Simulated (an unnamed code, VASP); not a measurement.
**Te2Mo in VASP and in the unnamed code**

The input INCAR:

```
PREC     = Accurate       # precision mode
ENCUT    = 520            # plane-wave cutoff, eV
EDIFF    = 1E-7           # SCF threshold, eV
ISMEAR   = -1             # smearing method
SIGMA    = 0.02           # smearing width, eV
LREAL    = F              # projectors in reciprocal space
LASPH    = T              # aspherical terms in the spheres
NELM     = 60             # most SCF steps
ALGO     = Normal         # electronic algorithm
ISIF     = 2              # what is computed and relaxed
LWAVE    = F              # write WAVECAR
LCHARG   = F              # write CHGCAR
LDIPOL   = T            
IDIPOL   = 3            
DIPOL    = 0.5 0.5 0.285
GGA      = PE             # functional
NBANDS   = 20             # bands
```

KPOINTS

```
regular mesh
0
Gamma
  12 12 1
```

POSCAR

```
Te2Mo
1.0
    3.7038156058      0.0000000000      0.0000000000
   -1.8519078029      3.2075984055      0.0000000000
    0.0000000000      0.0000000000     31.5341825584
Mo Te
1 2
Direct
    0.3333333333      0.6666666667      0.2854045759
    0.6666666667      0.3333333333      0.3406346220
    0.6666666667      0.3333333333      0.2301745298
```

Input for the unnamed code:

```yaml
crystal:
  lattice:
    - [3.7038156058, 0.0, 0.0]
    - [-1.8519078029, 3.2075984055, 0.0]
    - [0.0, 0.0, 31.5341825584]
  atoms:
    - { symbol: Mo, position: [0.3333333333, 0.6666666667, 0.2854045759] }
    - { symbol: Te, position: [0.6666666667, 0.3333333333, 0.340634622] }
    - { symbol: Te, position: [0.6666666667, 0.3333333333, 0.2301745298] }
  periodic: [true, true, false]
kpoints:
  mp_grid: { grid: [12, 12, 1] }
  band_path:
    path: [[0.0, 0.0, 0.0], [0.5, 0.0, 0.0], [0.3333333333, 0.3333333333, 0.0]]
    npoints: 1
hamiltonian:
  xc: pbe
scf:
  occupations: { method: fermi_dirac, width: 0.02 }
  n_extra_bands: 4
output:
  forces: true
  stress: true
  eigenvalues: true
```

Change from the starting cell: hydrostatic strain +4.0%.

Alike in both runs: task single point; functional PBE; k mesh 12 × 12 × 1; occupations fermi-dirac, width 0.02 eV; no spin polarisation.

```csv
,VASP,unnamed code
version,VASP 6.6.1,unnamed code
potentials or method,"VASP PAW PBE potentials, release 64 (Mo_sv, Te)","plane waves, PAW"
plane-wave cutoff (eV),520,420
valence electrons in the cell,26,46
```

The unnamed code gave:

```
gap on the k mesh at the Fermi level (eV) : 0.76
rms of the force components (eV/Å)        : 0.093
```

Task: Estimate VASP's values.

Result: gap on the k mesh at the Fermi level (eV): 0.75; rms of the force components (eV/Å): 0.101.

Atom by atom the forces differ by 0.007 eV/Å (rms over components). The functional is the same, so the differences come from potentials, cutoffs and numerics. VASP's potentials hold 26 valence electrons a cell and the unnamed code's 46, so a difference there can come from the potentials and not from the codes.

Neither program's run includes spin-orbit coupling.

How long it took:

- unnamed code: 8 s of wall time on 2 threads of an AMD EPYC 7R13 (Zen 3), started by `dft run input.yaml --threads 2 --pin off --max-ram 29491MiB --backend cpu --events-out ev --progress --plain --runs-dir out`.

Each run was timed once on a shared host, so it is rough. A run may also have computed things that aren't shown. The unnamed code was a development build.
